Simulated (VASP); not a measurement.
# LiF (P6_3mc) in VASP: further runs, part 2 of 2

VASP 6.6.1. The steps go on from the part before.

## Step 3: G0W0 quasiparticle levels, PBE

POSCAR reads:

```
LiF
1.0
    3.0810126435      0.0000000000      0.0000000000
   -1.5405063218      2.6682352187      0.0000000000
    0.0000000000      0.0000000000      4.7853429566
Li F
2 2
Direct
    0.3333333333      0.6666666667     -0.0074305319
    0.6666666667      0.3333333333      0.4925694681
    0.3333333333      0.6666666667      0.3824305319
    0.6666666667      0.3333333333      0.8824305319
```

INCAR.step1 reads:

```
PREC = Accurate ; ENCUT = 500
EDIFF = 1E-8 ; ISMEAR = 0
SIGMA = 0.01 ; LREAL = False
LASPH = True ; NELM = 100
ALGO = Normal ; LWAVE = True
LCHARG = False ; GGA = PE
```

INCAR.step2 reads:

```
PREC = Accurate ; ENCUT = 500
EDIFF = 1E-8 ; ISMEAR = 0
SIGMA = 0.01 ; LREAL = False
LASPH = True ; NELM = 1
ALGO = Exact ; LWAVE = True
LCHARG = False ; GGA = PE
NBANDS = 172 ; LOPTICS = True
ISTART = 1
```

INCAR.step3 reads:

```
PREC = Accurate ; ENCUT = 500
EDIFF = 1E-8 ; ISMEAR = 0
SIGMA = 0.01 ; LREAL = False
LASPH = True ; ALGO = EVGW0
LWAVE = False ; LCHARG = False
GGA = PE ; NELMGW = 1
NBANDS = 172 ; ENCUTGW = 150.0
NOMEGA = 48 ; PRECFOCK = Fast
ISTART = 1 ; NBANDSGW = 16
```

KPOINTS reads:

```
Automatic mesh
0
Gamma
  6 6 4
```

Potentials or basis: VASP PAW PBE potentials, release 64 (Li_GW, F_GW).

On the command line:

```bash
> cat potpaw_PBE.64/Li_GW/POTCAR potpaw_PBE.64/F_GW/POTCAR > POTCAR
> cp INCAR.step1 INCAR
> mpirun -np 1 vasp_std > vasp.out
> cp INCAR.step2 INCAR
> mpirun -np 1 vasp_std > vasp.out
> cp INCAR.step3 INCAR
> mpirun -np 1 vasp_std > vasp.out
```

OUTCAR:

```text
PREC = Accurate
   ENCUT = 500
   EDIFF = 1E-8
   ISMEAR = 0
   LREAL = False
   LASPH = True
   GGA = PE
   NELMGW = 1
   ENCUTGW = 150.0
   PRECFOCK = Fast
   ISTART = 1

 ion  position               nearest neighbor table
   1  0.333  0.667  0.993-   4 1.86   4 1.86   4 1.86   3 1.87   2 2.98   2 2.98   2 2.98   2 2.98
                             2 2.98   2 2.98
   2  0.667  0.333  0.493-   3 1.86   3 1.86   3 1.86   4 1.87   1 2.98   1 2.98   1 2.98   1 2.98
                             1 2.98   1 2.98
   3  0.333  0.667  0.382-   2 1.86   2 1.86   2 1.86   1 1.87
   4  0.667  0.333  0.882-   1 1.86   1 1.86   1 1.86   2 1.87

  LATTYP: Found a hexagonal cell.
 ALAT       =     3.0810126435
 C/A-ratio  =     1.5531721256

  Lattice vectors:

 A1 = (   3.0810126435,   0.0000000000,   0.0000000000)
 A2 = (  -1.5405063218,   2.6682352187,   0.0000000000)
 A3 = (   0.0000000000,   0.0000000000,   4.7853429566)

[... 153 lines left out ...]
   GGA     = PE    functional components
   LHFCALC =     T    Hartree Fock is set to
   PRECFOCK=fast      Normal, Fast or Accurate (Low or Medium for compatibility)
   ENCUT4O =  -1.0   cutoff for four orbital integrals eV
   NKREDX  =     1    reduce k-point grid by
   NKREDY  =     1    reduce k-point grid by
   NKREDZ  =     1    reduce k-point grid by
   AEXX    =    1.0000 exact exchange contribution
   HFSCREEN=    0.0000 screening length (either q_TF or 0.3 A-1)
   HFSCREENC=   0.0000 screening length for correlation (either q_TF or 0.3 A-1)
   ENCUTFOCK=  -1.0 apply spherical cutoff to Coloumb kernel
   IVDW    =     0    specifies the selected vdW correction
   LEPSILON=     F    determine dielectric tensor
   LRPA    =     F    only Hartree local field effects (RPA)
   LRPAFORCE           =     F    calculate RPA forces
   ENCUTGW             = 150.0    cutoff for response function in eV
   ENCUTGWSOFT         = 120.0    soft cutoff for Coulomb kernel in GW response function in eV
   ENCUTLF             =  -1.0    cutoff for local field effects
   NELMGW              =     1    number of iterations in solving QP/BSE equation
   NELMHF              =     1    number of iterations in the inner HF iteration
   NKREDLFX            =     1    NKREDLFY  =   1   NKREDLFZ  =   1
 non-spin polarized calculation
 Gauss-broadening in eV      SIGMA  =   0.01
  energy-cutoff  :      500.00
  volume of cell :       39.34
 maximum number of plane-waves:      1019
 NGX is ok and might be reduce to    24
  NGX = 14; NGY = 14; NGZ = 24
   NGX = 11   NGY = 11   NGZ = 17
 maximum number of plane-waves:       174
 NGX is ok and might be reduce to    14

 QP shifts <psi_nk| G(iteration)W_0 |psi_nk>: iteration 1
 for sc-GW calculations column KS-energies equals QP-energies in previous step
 and V_xc(KS)=  KS-energies - (<T + V_ion + V_H > + <T+V_H+V_ion>^1  + <V_x>^1)

 k-point   1 :       0.0000    0.0000    0.0000
  band No.  KS-energies  QP-energies   sigma(KS)   V_xc(KS)     V^pw_x(r,r')   Z            occupation Imag(sigma)

      1     -23.7498     -28.1159     -28.4552     -22.6254     -36.7891       0.7489       2.0000       0.9019
      2     -23.4581     -27.7389     -28.8925     -23.1066     -37.2262       0.7399       2.0000       0.8388
      3      -6.4474      -9.7141     -22.6685     -18.5958     -26.7488       0.8021       2.0000       0.1033
      4      -4.7411      -7.6684     -25.5946     -21.9637     -29.9456       0.8062       2.0000       0.0995
      5      -4.7411      -7.6684     -25.5946     -21.9637     -29.9456       0.8062       2.0000       0.0995
      6      -4.4153      -7.2660     -26.0279     -22.5009     -30.3996       0.8082       2.0000       0.0987
[... 395 lines left out ...]
      2     -23.4887     -27.7697     -28.8843     -23.1037     -37.2237       0.7406       2.0000       0.8436
      3      -5.8285      -8.9718     -23.6218     -19.7211     -27.7686       0.8058       2.0000       0.1003
      4      -5.8285      -8.9718     -23.6218     -19.7211     -27.7686       0.8058       2.0000       0.1003
      5      -5.6001      -8.7466     -24.1834     -20.2698     -28.4167       0.8040       2.0000       0.1017
      6      -5.6001      -8.7466     -24.1834     -20.2698     -28.4167       0.8040       2.0000       0.1017
[... 8 lines left out ...]
     15      17.0329      19.5767      -6.0147      -8.9653      -2.6018       0.8621       0.0000      -0.1146
     16      17.0329      19.5767      -6.0147      -8.9653      -2.6018       0.8621       0.0000      -0.1146
```

OUTCAR.step1:

```text
PREC = Accurate
   ENCUT = 500
   EDIFF = 1E-8
   ISMEAR = 0
   LREAL = False
[... 542 lines left out ...]
     -0.00000      1.77882      4.74979         0.000000     -0.000000     -0.008469
      1.54051      0.88941      2.35711        -0.000000      0.000000     -0.008469
     -0.00000      1.77882      1.83006         0.000000     -0.000000      0.008469
      1.54051      0.88941      4.22273        -0.000000      0.000000      0.008469
 -----------------------------------------------------------------------------------
    total drift:                               -0.000000      0.000000     -0.000663

  FREE ENERGIE OF THE ION-ELECTRON SYSTEM (eV)
  ---------------------------------------------------
  free  energy   TOTEN  =       -19.2099348891 eV

  energy  without entropy=      -19.2099348891  energy(sigma->0) =      -19.20993489
```

Run time: 19 min. Hardware: 1 thread of Intel Xeon 6975P-C, shared host; peak memory 0.73 GiB.

What came out:

```
Band gap on the k mesh, mean-field level : 7.84 eV, direct
Quasiparticle gap                        : 12.08 eV
Least direct quasiparticle gap           : 12.08 eV
```

Caveat: bands, screening cutoff and mesh are small and nothing is extrapolated, so the quasiparticle values aren't converged. A k mesh can miss the band edges.

## Step 4: G0W0 quasiparticle levels, PBE

POSCAR is that of step 3.

INCAR.step1 reads:

```
  ALGO = Normal
  EDIFF = 1E-8
  ENCUT = 500
  GGA = PE
  ISMEAR = 0
  LASPH = T
  LCHARG = F
  LREAL = F
  LWAVE = T
  NELM = 80
  PREC = Accurate
  SIGMA = 0.01
```

INCAR.step2 reads:

```
  ALGO = Exact
  EDIFF = 1E-8
  ENCUT = 500
  GGA = PE
  ISMEAR = 0
  ISTART = 1
  LASPH = T
  LCHARG = F
  LOPTICS = T
  LREAL = F
  LWAVE = T
  NBANDS = 60
  NELM = 1
  PREC = Accurate
  SIGMA = 0.01
```

INCAR.step3 reads:

```
  ALGO = EVGW0
  EDIFF = 1E-8
  ENCUT = 500
  ENCUTGW = 150.0
  GGA = PE
  ISMEAR = 0
  ISTART = 1
  LASPH = T
  LCHARG = F
  LREAL = F
  LWAVE = F
  NBANDS = 60
  NBANDSGW = 16
  NELMGW = 1
  NOMEGA = 48
  PREC = Accurate
  PRECFOCK = Fast
  SIGMA = 0.01
```

KPOINTS reads:

```
k-points
0
Gamma
  6 6 4
```

Potentials or basis: VASP PAW PBE potentials, release 64 (Li_GW, F_GW).

On the command line:

```bash
> cat potpaw_PBE.64/Li_GW/POTCAR potpaw_PBE.64/F_GW/POTCAR > POTCAR
> cp INCAR.step1 INCAR
> mpirun -np 1 vasp_std > vasp.out
> cp INCAR.step2 INCAR
> mpirun -np 1 vasp_std > vasp.out
> cp INCAR.step3 INCAR
> mpirun -np 1 vasp_std > vasp.out
```

OUTCAR:

```text
EDIFF = 1E-8
   ENCUT = 500
   ENCUTGW = 150.0
   GGA = PE
   ISMEAR = 0
   ISTART = 1
   LASPH = T
   LREAL = F
   NELMGW = 1
   PREC = Accurate
   PRECFOCK = Fast

 ion  position               nearest neighbor table
   1  0.333  0.667  0.993-   4 1.86   4 1.86   4 1.86   3 1.87   2 2.98   2 2.98   2 2.98   2 2.98
                             2 2.98   2 2.98
   2  0.667  0.333  0.493-   3 1.86   3 1.86   3 1.86   4 1.87   1 2.98   1 2.98   1 2.98   1 2.98
                             1 2.98   1 2.98
   3  0.333  0.667  0.382-   2 1.86   2 1.86   2 1.86   1 1.87
   4  0.667  0.333  0.882-   1 1.86   1 1.86   1 1.86   2 1.87

  LATTYP: Found a hexagonal cell.
[... 182 lines left out ...]
   NKREDLFX            =     1    NKREDLFY  =   1   NKREDLFZ  =   1
 non-spin polarized calculation
 Gauss-broadening in eV      SIGMA  =   0.01
  energy-cutoff  :      500.00
  volume of cell :       39.34
 maximum number of plane-waves:      1019
 NGX is ok and might be reduce to    24
  NGX = 14; NGY = 14; NGZ = 24
   NGX = 11   NGY = 11   NGZ = 17
 maximum number of plane-waves:       174
 NGX is ok and might be reduce to    14

 QP shifts <psi_nk| G(iteration)W_0 |psi_nk>: iteration 1
 for sc-GW calculations column KS-energies equals QP-energies in previous step
 and V_xc(KS)=  KS-energies - (<T + V_ion + V_H > + <T+V_H+V_ion>^1  + <V_x>^1)

 k-point   1 :       0.0000    0.0000    0.0000
  band No.  KS-energies  QP-energies   sigma(KS)   V_xc(KS)     V^pw_x(r,r')   Z            occupation Imag(sigma)

      1     -23.7498     -28.0322     -28.3773     -22.6254     -36.7891       0.7445       2.0000       1.0268
      2     -23.4581     -27.6513     -28.8188     -23.1066     -37.2262       0.7341       2.0000       0.9630
      3      -6.4474      -9.5255     -22.4313     -18.5958     -26.7488       0.8025       2.0000       0.1062
      4      -4.7411      -7.4587     -25.3339     -21.9637     -29.9456       0.8064       2.0000       0.0921
      5      -4.7411      -7.4587     -25.3339     -21.9637     -29.9456       0.8064       2.0000       0.0921
      6      -4.4153      -7.0538     -25.7636     -22.5009     -30.3996       0.8087       2.0000       0.0895
[... 395 lines left out ...]
      2     -23.4887     -27.6734     -28.8103     -23.1037     -37.2237       0.7333       2.0000       0.9688
      3      -5.8285      -8.7782     -23.3823     -19.7211     -27.7686       0.8056       2.0000       0.0995
      4      -5.8285      -8.7782     -23.3823     -19.7211     -27.7686       0.8056       2.0000       0.0995
      5      -5.6001      -8.5457     -23.9334     -20.2698     -28.4167       0.8040       2.0000       0.1000
      6      -5.6001      -8.5457     -23.9334     -20.2698     -28.4167       0.8040       2.0000       0.1000
[... 8 lines left out ...]
     15      17.0329      19.7893      -5.7743      -8.9653      -2.6018       0.8638       0.0000      -0.1168
     16      17.0329      19.7893      -5.7743      -8.9653      -2.6018       0.8638       0.0000      -0.1168
```

Wall time 16 min (1 thread of AMD EPYC 7R13, shared host); peak memory 0.56 GiB.

What came out:

```
Band gap on the k mesh, mean-field level : 7.84 eV, direct
Quasiparticle gap                        : 12.00 eV
Least direct quasiparticle gap           : 12.00 eV
```

Caveat: bands, screening cutoff and mesh are small and nothing is extrapolated, so the quasiparticle values aren't converged. A k mesh can miss the band edges.
